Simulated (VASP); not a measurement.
Crystal: BeSiSb2.

```
Be Si Sb
1.0
     2.05702    1.18762    6.70739
    -2.05702    1.18762    6.70739
     0.00000   -2.37524    6.70739
Be Si Sb
1 1 2
Direct
  0.00740 0.00740 0.00740
  0.49313 0.49313 0.49313
  0.36655 0.36655 0.36655
  0.88291 0.88291 0.88291
```

Program: VASP 6.6.1. Alike in all runs: task single point; potentials or basis VASP PAW PBE potentials, release 64 (Be, Si, Sb); no spin polarisation; cell as given; cutoff (eV) 520; smearing fermi-dirac 0.02 eV. Hardware: 1 thread of AMD EPYC 7R43 64-Core Processor (Zen 3) (shared host).

Q: Order these runs on this cell by their wall time, lowest first.
A. level r2SCAN; k mesh 8 × 8 × 8
B. level PBE; k mesh 8 × 8 × 8
C. level r2SCAN; k mesh 6 × 6 × 6

A: B (230 s), C (480 s), A (1100 s).
